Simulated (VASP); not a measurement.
# AlN (P6_3mc) in VASP: single point with r2SCAN

Aim: the single point of AlN with r2SCAN.

Program: VASP 6.6.1. These are calculated values, not measurements. Logs are shortened: lines on timing, memory, paths and dates and some standing lists are left out, and cuts for length are marked.

### Step 1. The cell of the first run

Symmetry: P6_3mc, No. 186, hexagonal system. The conventional cell has a = 3.107 Å, b = 3.107 Å, c = 4.978 Å, α = 90.00°, β = 90.00°, γ = 120.00°. Al (site symmetry 3m) has 4 N at 1.89 to 1.90 Å within 2.5 Å. Within 2.5 Å of N (site symmetry 3m) lie 4 Al at 1.89 to 1.90 Å.

### Step 2. Single point, r2SCAN

Contents of POSCAR:

```
AlN
1.0
    3.1067159850      0.0000000000      0.0000000000
   -1.5533579925      2.6904949654      0.0000000000
    0.0000000000      0.0000000000      4.9784622040
Al N
2 2
Direct
    0.3333333333      0.6666666667      0.0001812500
    0.6666666667      0.3333333333      0.5001812500
    0.3333333333      0.6666666667      0.3818187500
    0.6666666667      0.3333333333      0.8818187500
```

Contents of INCAR.step1:

```
ALGO     = Normal         # electronic algorithm
EDIFF    = 1E-5           # SCF threshold, eV
ENCUT    = 660            # plane-wave cutoff, eV
GGA      = PE             # functional
GGA_COMPAT= False        
ISMEAR   = 0              # smearing method
LASPH    = True           # aspherical terms in the spheres
LCHARG   = False          # write CHGCAR
LREAL    = False          # projectors in reciprocal space
LWAVE    = True           # write WAVECAR
NBANDS   = 16             # bands
NELM     = 120            # most SCF steps
PREC     = Accurate       # precision mode
SIGMA    = 0.02           # smearing width, eV
```

Contents of INCAR.step2:

```
ALGO     = Normal         # electronic algorithm
EDIFF    = 1E-6           # SCF threshold, eV
ENCUT    = 660            # plane-wave cutoff, eV
GGA_COMPAT= False        
ISIF     = 2              # what is computed and relaxed
ISMEAR   = 0              # smearing method
ISTART   = 1            
LASPH    = True           # aspherical terms in the spheres
LCHARG   = False          # write CHGCAR
LMIXTAU  = True         
LREAL    = False          # projectors in reciprocal space
LWAVE    = False          # write WAVECAR
METAGGA  = R2SCAN         # meta-GGA
NBANDS   = 16             # bands
NELM     = 120            # most SCF steps
PREC     = Accurate       # precision mode
SIGMA    = 0.02           # smearing width, eV
```

Contents of KPOINTS:

```
k-points
0
Gamma
  9 9 6
```

Potentials or basis: VASP PAW PBE potentials, release 64 (Al, N).

Launch:

```bash
> cat potpaw_PBE.64/Al/POTCAR potpaw_PBE.64/N/POTCAR > POTCAR
> cp INCAR.step1 INCAR
> mpirun -np 1 vasp_std > vasp.out
> cp INCAR.step2 INCAR
> mpirun -np 1 vasp_std > vasp.out
```

OUTCAR:

```text
EDIFF = 1E-6
   ENCUT = 660
   ISIF = 2
   ISMEAR = 0
   ISTART = 1
   LASPH = True
   LREAL = False
   METAGGA = R2SCAN
   NELM = 120
   PREC = Accurate

 ion  position               nearest neighbor table
   1  0.333  0.667  0.000-   4 1.89   4 1.89   4 1.89   3 1.90   2 3.07   2 3.07   2 3.07   2 3.07
                             2 3.07   2 3.07
   2  0.667  0.333  0.500-   3 1.89   3 1.89   3 1.89   4 1.90   1 3.07   1 3.07   1 3.07   1 3.07
                             1 3.07   1 3.07
   3  0.333  0.667  0.382-   2 1.89   2 1.89   2 1.89   1 1.90
   4  0.667  0.333  0.882-   1 1.89   1 1.89   1 1.89   2 1.90

  LATTYP: Found a hexagonal cell.
 ALAT       =     3.1067159850
 C/A-ratio  =     1.6024838537

  Lattice vectors:

 A1 = (   3.1067159850,   0.0000000000,   0.0000000000)
 A2 = (  -1.5533579925,   2.6904949654,   0.0000000000)
 A3 = (   0.0000000000,   0.0000000000,   4.9784622040)

Analysis of symmetry for initial positions (statically):
=====================================================================
 Subroutine PRICEL returns:
 Original cell was already a primitive cell.

 Routine SETGRP: Setting up the symmetry group for a
 hexagonal supercell.

 Subroutine GETGRP returns: Found 12 space group operations
 (whereof  6 operations were pure point group operations)
 out of a pool of 24 trial point group operations.

The static configuration has the point symmetry C_3v.
 The point group associated with its full space group is C_6v.

Analysis of symmetry for dynamics (positions and initial velocities):
=====================================================================
 Subroutine PRICEL returns:
 Original cell was already a primitive cell.

 Routine SETGRP: Setting up the symmetry group for a
 hexagonal supercell.

 Subroutine GETGRP returns: Found 12 space group operations
 (whereof  6 operations were pure point group operations)
 out of a pool of 24 trial point group operations.

The dynamic configuration has the point symmetry C_3v.
 The point group associated with its full space group is C_6v.

 Subroutine INISYM returns: Found 12 space group operations
 (whereof  6 operations are pure point group operations),
 and found     1 'primitive' translations

----------------------------------------------------------------------------------------
[... 97 lines left out ...]
   EDIFF  = 0.1E-05   stopping-criterion for ELM
   LREAL  =      F    real-space projection
   EDIFFG = 0.1E-04   stopping-criterion for IOM
   NSW    =      0    number of steps for IOM
   IBRION =     -1    ionic relax: 0-MD 1-quasi-New 2-CG
   NFREE  =      0    steps in history (QN), initial steepest desc. (CG)
   ISIF   =      2    stress and relaxation
   ISYM   =      2    0-nonsym 1-usesym 2-fastsym
   POTIM  = 0.5000    time-step for ionic-motion
   TEBEG  =    0.0;   TEEND  =   0.0 temperature during run
   PSTRESS=    0.0 pullay stress
   NELECT =      16.0000    total number of electrons
   NUPDOWN=      -1.0000    fix difference up-down
   EMIN   =  10.00;   EMAX   =-10.00  energy-range for DOS
   EFERMI =   0.00;   METHOD = LEGACY
   ISMEAR =     0;   SIGMA  =   0.02  broadening in eV -4-tet -1-fermi 0-gaus
   EFERMI_NEDOS =   21; number of points for ismear=-14 and -15
   IALGO  =     38    algorithm
   IMIX   =      4    mixing-type and parameters
     AMIX     =   0.40;   BMIX     =  1.00
     AMIX_MAG =   1.60;   BMIX_MAG =  1.00
  volume/ion in A,a.u.               =      10.40        70.20
  Fermi-wavevector in a.u.,A,eV,Ry     =   1.190434  2.249593 19.281253  1.417132
  Thomas-Fermi vector in A             =   2.326518
   LORBIT       =      0    0 simple, 1 ext, 2 COOP (PROOUT), +10 PAW based schemes
   METAGGA = R2SCAN    functional components
   LHFCALC =     F    Hartree Fock is set to
   AEXX    =    0.0000 exact exchange contribution
   IVDW    =     0    specifies the selected vdW correction
   LEPSILON=     F    determine dielectric tensor
   LRPA    =     F    only Hartree local field effects (RPA)
 non-spin polarized calculation
 Gauss-broadening in eV      SIGMA  =   0.02
  energy-cutoff  :      660.00
  volume of cell :       41.61
 maximum number of plane-waves:      1641
 NGX is ok and might be reduce to    28

 number of electron      16.0000001 magnetization

 Free energy of the ion-electron system (eV)
  ---------------------------------------------------
  ext. energy  EPLUGINS =         0.00000000
  ---------------------------------------------------
  free energy    TOTEN  =       -38.45438350 eV

  energy without entropy =      -38.45438350  energy(sigma->0) =      -38.45438350

 E-fermi :   6.0083     XC(G=0): -11.4169

 val. band max:        5.9187722821   @ k =   0.0000   0.0000   0.0000
 cond. band min:      10.8380891445   @ k =   0.0000   0.0000   0.0000
 fundamental gap:      4.9193168624
 Fermi energy:         6.0082872665

 k-point     1 :       0.0000    0.0000    0.0000
  band No.  band energies     occupation
      1     -10.0631      2.00000
      2      -7.9412      2.00000
      3      -0.1512      2.00000
      4       5.0333      2.00000
      5       5.0333      2.00000
      6       5.6938      2.00000
[... 433 lines left out ...]
      3       1.1455      2.00000
      4       1.7225      2.00000
      5       1.7225      2.00000
      6       3.1643      2.00000
[... 8 lines left out ...]
     15      19.9729      0.00000
     16      22.1763      0.00000

 [... further k-points ...]

------------------------ aborting loop because EDIFF is reached ----------------------------------------

  FORCE on cell =-STRESS in cart. coord.  units (eV):
  Direction    XX          YY          ZZ          XY          YZ          ZX
  --------------------------------------------------------------------------------------
  -------------------------------------------------------------------------------------
  Total       -0.0899602     -0.0899602     -0.0924233      0.0000000      0.0000000      0.0000000
  in kB       -3.4636350     -3.4636350     -3.5584672      0.0000000      0.0000000      0.0000000
  external PRESSURE =      -3.4952457 kB  Pullay stress =       0.0000000 kB

 VOLUME and BASIS-vectors are now :
 -----------------------------------------------------------------------------
  energy-cutoff  :      660.00
  volume of cell :       41.61
      direct lattice vectors                 reciprocal lattice vectors
     3.106715985  0.000000000  0.000000000     0.321883302  0.185839411  0.000000000
    -1.553357993  2.690494965  0.000000000     0.000000000  0.371678822  0.000000000
     0.000000000  0.000000000  4.978462204     0.000000000  0.000000000  0.200865239

 POSITION                                       TOTAL-FORCE (eV/Angst)
 -----------------------------------------------------------------------------------
     -0.00000      1.79366      0.00090         0.000000      0.000000      0.002478
      1.55336      0.89683      2.49013        -0.000000     -0.000000      0.002478
     -0.00000      1.79366      1.90087        -0.000000     -0.000000     -0.002478
      1.55336      0.89683      4.39010         0.000000      0.000000     -0.002478
 -----------------------------------------------------------------------------------
    total drift:                               -0.000000      0.000000      0.002291

  FREE ENERGIE OF THE ION-ELECTRON SYSTEM (eV)
  ---------------------------------------------------
  free  energy   TOTEN  =       -38.4543835025 eV

  energy  without entropy=      -38.4543835025  energy(sigma->0) =      -38.45438350
```

It took 2.5 min on 1 thread of Intel Xeon 8481C, shared host; peak memory 0.2 GiB.

What came out:

| Item | Value |
| --- | --- |
| Free energy | -38.4544 eV |
| Pressure | -0.3 GPa |
| Band gap on the k mesh | 4.92 eV |

Forces in eV/Å, atoms in the order of the input:
```
Al   0.000  0.000  0.002
Al   0.000  0.000  0.002
N    0.000  0.000 -0.002
N    0.000  0.000 -0.002
```

Levels at points of the mesh, in eV from the valence-band top:
| k point | band 5 | band 6 | band 7 | band 8 | band 9 | band 10 | band 11 | band 12 |
| --- | --- | --- | --- | --- | --- | --- | --- | --- |
| (0.00, 0.00, 0.00) | -0.89 | -0.22 | -0.22 | 0.00 | 4.92 | 7.54 | 11.61 | 12.04 |
| (0.00, 0.00, 0.50) | -0.56 | -0.56 | -0.56 | -0.56 | 7.26 | 7.26 | 11.31 | 11.31 |

Caveat: the PAW data sets were made with another functional, which shifts forces and pressure a little. A k mesh can miss the band edges.
